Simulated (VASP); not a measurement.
# Mn (P6_3/mmc) in VASP: single point with PBE

Aim: the single point of Mn with PBE.

Everything below comes from runs of VASP 6.6.1. Logs are shortened: lines on timing, memory, paths and dates and some standing lists are left out, and cuts for length are marked.

### Step 1. The cell of the first run

It takes space group P6_3/mmc (No. 194, hexagonal). The conventional cell has a = 2.668 Å, b = 2.668 Å, c = 4.223 Å, α = 90.00°, β = 90.00°, γ = 120.00°. Mn (site symmetry -6m2) has 12 Mn at 2.61 to 2.67 Å within 3.4 Å.

This isn't the form of Mn at room conditions, which is a 58-atom cubic cell.

### Step 2. Single point, PBE, collinear spin, ferromagnetic start

INCAR reads:

```
SYSTEM = Mn
ALGO = All
EDIFF = 1E-6
ENCUT = 540
GGA = PE
GGA_COMPAT = .False.
ISEARCH = 1
ISIF = 2
ISMEAR = 0
ISPIN = 2
KPAR = 4
LASPH = .True.
LCHARG = .False.
LMAXMIX = 4
LORBIT = 11
LREAL = .False.
LWAVE = .False.
MAGMOM = 4 4
NBANDS = 24
NELM = 300
PREC = Accurate
SIGMA = 0.1
```

KPOINTS reads:

```
k-points
0
Gamma
  6 6 4
  0 0 0
```

POSCAR reads:

```
Mn
1.0
    2.6684384657      0.0000000000      0.0000000000
   -1.3342192328      2.3109354997      0.0000000000
    0.0000000000      0.0000000000      4.2232798402
Mn
2
Direct
    0.3333333333      0.6666666667      0.2500000000
    0.6666666667      0.3333333333      0.7500000000
```

Potentials or basis: VASP PAW PBE potentials, release 64 (Mn_pv).

Command:

```console
$ cat potpaw_PBE.64/Mn_pv/POTCAR > POTCAR
$ mpirun -np 4 vasp_std > vasp.out
```

OUTCAR:

```text
SYSTEM = Mn
   EDIFF = 1E-6
   ENCUT = 540
   GGA = PE
   ISIF = 2
   ISMEAR = 0
   ISPIN = 2
   LASPH = .True.
   LORBIT = 11
   LREAL = .False.
   NELM = 300
   PREC = Accurate

 ion  position               nearest neighbor table
   1  0.333  0.667  0.250-   2 2.61   2 2.61   2 2.61   2 2.61   2 2.61   2 2.61
   2  0.667  0.333  0.750-   1 2.61   1 2.61   1 2.61   1 2.61   1 2.61   1 2.61

  LATTYP: Found a hexagonal cell.
 ALAT       =     2.6684384657
 C/A-ratio  =     1.5826783696

  Lattice vectors:

 A1 = (   2.6684384657,   0.0000000000,   0.0000000000)
 A2 = (  -1.3342192328,   2.3109354997,   0.0000000000)
 A3 = (   0.0000000000,   0.0000000000,   4.2232798402)

Analysis of symmetry for initial positions (statically):
=====================================================================
 Subroutine PRICEL returns:
 Original cell was already a primitive cell.

 Routine SETGRP: Setting up the symmetry group for a
 hexagonal supercell.

 Subroutine GETGRP returns: Found 24 space group operations
 (whereof 12 operations were pure point group operations)
 out of a pool of 24 trial point group operations.

The static configuration has the point symmetry D_3d.
 The point group associated with its full space group is D_6h.

Analysis of symmetry for dynamics (positions and initial velocities):
=====================================================================
 Subroutine PRICEL returns:
 Original cell was already a primitive cell.

 Routine SETGRP: Setting up the symmetry group for a
 hexagonal supercell.

 Subroutine GETGRP returns: Found 24 space group operations
 (whereof 12 operations were pure point group operations)
 out of a pool of 24 trial point group operations.

The dynamic configuration has the point symmetry D_3d.
 The point group associated with its full space group is D_6h.

Analysis of structural, dynamic, and magnetic symmetry:
=====================================================================
 Subroutine PRICEL returns:
 Original cell was already a primitive cell.

 Routine SETGRP: Setting up the symmetry group for a
 hexagonal supercell.

 Subroutine GETGRP returns: Found 24 space group operations
 (whereof 12 operations were pure point group operations)
 out of a pool of 24 trial point group operations.

The overall configuration has the point symmetry D_3d.
 The point group associated with its full space group is D_6h.

 Subroutine INISYM returns: Found 24 space group operations
 (whereof 12 operations are pure point group operations),
 and found     1 'primitive' translations

----------------------------------------------------------------------------------------

                                     Primitive cell

  volume of cell :      26.0432

  direct lattice vectors                    reciprocal lattice vectors
     2.668438466  0.000000000  0.000000000     0.374751006  0.216362594  0.000000000
    -1.334219233  2.310935500  0.000000000     0.000000000  0.432725189  0.000000000
     0.000000000  0.000000000  4.223279840     0.000000000  0.000000000  0.236782794

  length of vectors
     2.668438466  2.668438466  4.223279840     0.432725189  0.432725189  0.236782794

  position of ions in fractional coordinates (direct lattice)
     0.333333333  0.666666667  0.250000000
     0.666666667  0.333333333  0.750000000

  ion indices of the primitive-cell ions
   primitive index   ion index
                 1           1
                 2           2

----------------------------------------------------------------------------------------

 KPOINTS: k-points

Automatic generation of k-mesh.
 Grid dimensions read from file:
 generate k-points for:    6    6    4

 Generating k-lattice:

  Cartesian coordinates                     Fractional coordinates (reciprocal lattice)
     0.062458501  0.036060432  0.000000000     0.166666667 -0.000000000  0.000000000
     0.000000000  0.072120865  0.000000000     0.000000000  0.166666667  0.000000000
     0.000000000  0.000000000  0.059195698     0.000000000  0.000000000  0.250000000

  Length of vectors
     0.072120865  0.072120865  0.059195698

  Shift w.r.t. Gamma in fractional coordinates (k-lattice)
     0.000000000  0.000000000  0.000000000

 Subroutine IBZKPT returns following result:
 ===========================================

 Found     21 irreducible k-points:

 Following reciprocal coordinates:
            Coordinates               Weight
  0.000000  0.000000  0.000000      1.000000
  0.166667 -0.000000  0.000000      6.000000
  0.333333 -0.000000  0.000000      6.000000
  0.500000 -0.000000  0.000000      3.000000
  0.166667  0.166667  0.000000      6.000000
  0.333333  0.166667  0.000000     12.000000
[... 13 lines left out ...]
  0.333333  0.166667  0.500000     12.000000
  0.333333  0.333333  0.500000      2.000000
   k-points           NKPTS =     21   k-points in BZ     NKDIM =     21   number of bands    NBANDS=     24
   number of dos      NEDOS =    301   number of ions     NIONS =      2
   total plane-waves  NPLWV =  12800
   dimension x,y,z NGX =    20 NGY =   20 NGZ =   32
   dimension x,y,z NGXF=    40 NGYF=   40 NGZF=   64
   ions per type =               2
   NGX,Y,Z   is equivalent  to a cutoff of  12.46, 12.46, 12.60 a.u.
   NGXF,Y,Z  is equivalent  to a cutoff of  24.92, 24.92, 25.19 a.u.
 SYSTEM =  Mn
   PREC   = accura    normal or accurate (medium, high low for compatibility)
   ISTART =      0    job   : 0-new  1-cont  2-samecut
   ICHARG =      2    charge: 1-file 2-atom 10-const
   ISPIN  =      2    spin polarized calculation?
   LNONCOLLINEAR =      F non collinear calculations
   LSORBIT =      F    spin-orbit coupling
   LASPH  =      T    aspherical Exc in radial PAW
   ENCUT  =  540.0 eV  39.69 Ry    6.30 a.u.   5.06  5.06  8.00*2*pi/ulx,y,z
   NELM   =    300;   NELMIN=  2; NELMDL= -5     # of ELM steps
   EDIFF  = 0.1E-05   stopping-criterion for ELM
   LREAL  =      F    real-space projection
   EDIFFG = 0.1E-04   stopping-criterion for IOM
   NSW    =      0    number of steps for IOM
   IBRION =     -1    ionic relax: 0-MD 1-quasi-New 2-CG
   NFREE  =      0    steps in history (QN), initial steepest desc. (CG)
   ISIF   =      2    stress and relaxation
   ISYM   =      2    0-nonsym 1-usesym 2-fastsym
   POTIM  = 0.5000    time-step for ionic-motion
   TEBEG  =    0.0;   TEEND  =   0.0 temperature during run
   PSTRESS=    0.0 pullay stress
   NELECT =      26.0000    total number of electrons
   NUPDOWN=      -1.0000    fix difference up-down
   EMIN   =  10.00;   EMAX   =-10.00  energy-range for DOS
   EFERMI =   0.00;   METHOD = LEGACY
   ISMEAR =     0;   SIGMA  =   0.10  broadening in eV -4-tet -1-fermi 0-gaus
   EFERMI_NEDOS =   21; number of points for ismear=-14 and -15
   IALGO  =     58    algorithm
   IMIX   =      4    mixing-type and parameters
     AMIX     =   0.40;   BMIX     =  1.00
     AMIX_MAG =   1.60;   BMIX_MAG =  1.00
  volume/ion in A,a.u.               =      13.02        87.87
  Fermi-wavevector in a.u.,A,eV,Ry     =   1.636192  3.091955 36.424496  2.677125
  Thomas-Fermi vector in A             =   2.727540
   LORBIT       =     11    0 simple, 1 ext, 2 COOP (PROOUT), +10 PAW based schemes
   GGA     = PE    functional components
   LHFCALC =     F    Hartree Fock is set to
   AEXX    =    0.0000 exact exchange contribution
   IVDW    =     0    specifies the selected vdW correction
   LEPSILON=     F    determine dielectric tensor
   LRPA    =     F    only Hartree local field effects (RPA)
 spin polarized calculation
 Gauss-broadening in eV      SIGMA  =   0.10
  energy-cutoff  :      540.00
  volume of cell :       26.04
 maximum number of plane-waves:       759
   NGX = 11   NGY = 11   NGZ = 17

 number of electron      26.0000003 magnetization      -0.0006610

 number of electron      26.0000003 magnetization       0.0015580

 Free energy of the ion-electron system (eV)
  ---------------------------------------------------
  ext. energy  EPLUGINS =         0.00000000
  ---------------------------------------------------
  free energy    TOTEN  =       -17.28456145 eV

  energy without entropy =      -17.26677018  energy(sigma->0) =      -17.27566581

 E-fermi :   7.8378     XC(G=0): -12.8986

 val. band max:        7.8297227053   @ k =   0.0000   0.0000   0.0000
 cond. band min:       7.8749838656   @ k =   0.3333   0.3333   0.0000
 fundamental gap:      0.0452611603
 Fermi energy:         7.8378161889

 spin component 1

 k-point     1 :       0.0000    0.0000    0.0000
  band No.  band energies     occupation
      1     -40.1693      1.00000
      2     -39.8444      1.00000
      3     -39.8444      1.00000
      4     -39.7798      1.00000
      5     -39.7798      1.00000
      6     -39.7417      1.00000
[... 16 lines left out ...]
     23      30.6660      0.00000
     24      32.5546      0.00000

 k-point     2 :       0.1667   -0.0000    0.0000
  band No.  band energies     occupation
      1     -40.1346      1.00000
      2     -39.9117      1.00000
      3     -39.8668      1.00000
      4     -39.8494      1.00000
      5     -39.7900      1.00000
      6     -39.7582      1.00000
[... 16 lines left out ...]
     23      29.2005      0.00000
     24      30.6189      0.00000

 k-point     3 :       0.3333   -0.0000    0.0000
  band No.  band energies     occupation
      1     -40.0505      1.00000
      2     -40.0486      1.00000
      3     -39.9833      1.00000
      4     -39.9093      1.00000
      5     -39.8127      1.00000
      6     -39.8057      1.00000
[... 16 lines left out ...]
     23      25.1671      0.00000
     24      29.0614      0.00000
[... 433 lines left out ...]
 k-point    20 :       0.3333    0.1667    0.5000
  band No.  band energies     occupation
      1     -40.1139      1.00000
      2     -40.1139      1.00000
      3     -39.9322      1.00000
      4     -39.9322      1.00000
      5     -39.8332      1.00000
      6     -39.8332      1.00000
[... 16 lines left out ...]
     23      29.2192      0.00000
     24      29.2215      0.00000

 k-point    21 :       0.3333    0.3333    0.5000
  band No.  band energies     occupation
      1     -40.0916      1.00000
      2     -40.0916      1.00000
      3     -40.0008      1.00000
      4     -40.0008      1.00000
      5     -39.8242      1.00000
      6     -39.8242      1.00000
[... 16 lines left out ...]
     23      29.6848      0.00000
     24      29.9948      0.00000
 Fermi energy:         7.8378161889

 spin component 2

 k-point     1 :       0.0000    0.0000    0.0000
  band No.  band energies     occupation
      1     -40.1683      1.00000
      2     -39.8435      1.00000
      3     -39.8435      1.00000
      4     -39.7789      1.00000
      5     -39.7789      1.00000
      6     -39.7407      1.00000
[... 16 lines left out ...]
     23      30.7962      0.00000
     24      30.7060      0.00000

 k-point     2 :       0.1667   -0.0000    0.0000
  band No.  band energies     occupation
      1     -40.1336      1.00000
      2     -39.9108      1.00000
      3     -39.8660      1.00000
      4     -39.8485      1.00000
      5     -39.7892      1.00000
      6     -39.7572      1.00000
[... 16 lines left out ...]
     23      29.0958      0.00000
     24      30.6473      0.00000

 k-point     3 :       0.3333   -0.0000    0.0000
  band No.  band energies     occupation
      1     -40.0495      1.00000
      2     -40.0477      1.00000
      3     -39.9825      1.00000
      4     -39.9085      1.00000
      5     -39.8119      1.00000
      6     -39.8048      1.00000
[... 16 lines left out ...]
     23      26.1965      0.00000
     24      28.7700      0.00000
[... 433 lines left out ...]
 k-point    20 :       0.3333    0.1667    0.5000
  band No.  band energies     occupation
      1     -40.1130      1.00000
      2     -40.1130      1.00000
      3     -39.9313      1.00000
      4     -39.9313      1.00000
      5     -39.8323      1.00000
      6     -39.8323      1.00000
[... 16 lines left out ...]
     23      28.2680      0.00000
     24      28.3223      0.00000

 k-point    21 :       0.3333    0.3333    0.5000
  band No.  band energies     occupation
      1     -40.0907      1.00000
      2     -40.0907      1.00000
      3     -39.9999      1.00000
      4     -39.9999      1.00000
      5     -39.8232      1.00000
      6     -39.8232      1.00000
[... 16 lines left out ...]
     23      29.5680      0.00000
     24      30.0686      0.00000

------------------------ aborting loop because EDIFF is reached ----------------------------------------

  FORCE on cell =-STRESS in cart. coord.  units (eV):
  Direction    XX          YY          ZZ          XY          YZ          ZX
  --------------------------------------------------------------------------------------
  -------------------------------------------------------------------------------------
  Total       -5.9762846     -5.9762846     -5.1946357     -0.0000000      0.0000000      0.0000000
  in kB     -367.6605020   -367.6605020   -319.5735316     -0.0000000      0.0000000      0.0000000
  external PRESSURE =    -351.6315119 kB  Pullay stress =       0.0000000 kB

 VOLUME and BASIS-vectors are now :
 -----------------------------------------------------------------------------
  energy-cutoff  :      540.00
  volume of cell :       26.04
      direct lattice vectors                 reciprocal lattice vectors
     2.668438466  0.000000000  0.000000000     0.374751006  0.216362594  0.000000000
    -1.334219233  2.310935500  0.000000000     0.000000000  0.432725189  0.000000000
     0.000000000  0.000000000  4.223279840     0.000000000  0.000000000  0.236782794

 POSITION                                       TOTAL-FORCE (eV/Angst)
 -----------------------------------------------------------------------------------
     -0.00000      1.54062      1.05582         0.000000      0.000000      0.000000
      1.33422      0.77031      3.16746        -0.000000      0.000000      0.000000
 -----------------------------------------------------------------------------------
    total drift:                               -0.000000      0.000000     -0.000000

  FREE ENERGIE OF THE ION-ELECTRON SYSTEM (eV)
  ---------------------------------------------------
  free  energy   TOTEN  =       -17.2845614481 eV

  energy  without entropy=      -17.2667695754  energy(sigma->0) =      -17.27566551

 total charge

# of ion       s       p       d       tot
------------------------------------------
    1        0.359   6.291   5.010  11.660
    2        0.359   6.291   5.010  11.660
--------------------------------------------------
tot          0.719  12.582  10.020  23.320

 magnetization (x)

# of ion       s       p       d       tot
------------------------------------------
    1       -0.000  -0.000   0.001   0.001
    2       -0.000  -0.000   0.001   0.001
--------------------------------------------------
tot         -0.000  -0.000   0.002   0.002
```

Run time: 41 s. Hardware: 4 MPI ranks of Intel Xeon Platinum 8488C (Sapphire Rapids), shared host; peak memory 0.16 GiB.

What came out:

```
Free energy                                           : -17.2846 eV
Pressure                                              : -35.2 GPa
Band gap on the k mesh                                : zero (filled and empty bands overlap)
Net moment                                            : 0.00 μB per cell
Valence electrons inside the program's atomic spheres : Mn 11.66
```

Levels at points of the mesh, in eV from the Fermi level:
Spin up:
```csv
k point,band 11,band 12,band 13,band 14,band 15,band 16
"(0.00, 0.00, 0.00)",-0.56,-0.31,-0.31,-0.01,-0.01,0.84
"(0.50, 0.00, 0.00)",-0.91,-0.61,-0.22,1.33,1.51,1.55
"(0.00, 0.00, 0.50)",-0.78,-0.78,-0.78,-0.78,0.93,0.93
"(0.50, 0.00, 0.50)",0.15,0.15,0.67,0.67,1.44,1.44
```
Spin down:
| k point | band 9 | band 10 | band 11 | band 12 | band 13 | band 14 | band 15 | band 16 | band 17 | band 18 |
| --- | --- | --- | --- | --- | --- | --- | --- | --- | --- | --- |
| (0.00, 0.00, 0.00) | -0.69 | -0.69 | -0.56 | -0.31 | -0.31 | -0.01 | -0.01 | 0.84 | 1.26 | 1.26 |
| (0.50, 0.00, 0.00) | -2.73 | -1.20 | -0.91 | -0.61 | -0.22 | 1.33 | 1.51 | 1.56 | 2.79 | 4.46 |
| (0.00, 0.00, 0.50) | -1.06 | -1.06 | -0.78 | -0.78 | -0.78 | -0.78 | 0.93 | 0.93 | 0.93 | 0.93 |
| (0.50, 0.00, 0.50) | -1.92 | -1.92 | 0.15 | 0.15 | 0.67 | 0.67 | 1.44 | 1.44 | 2.56 | 2.56 |

Caveat: the k points lie up to 0.45 Å⁻¹ apart, too coarse for converged energies and pressures of a metal; the moments typed at the start vanished in this run.

The gap in the log of VASP goes by the Fermi energy; the results here count the filled bands.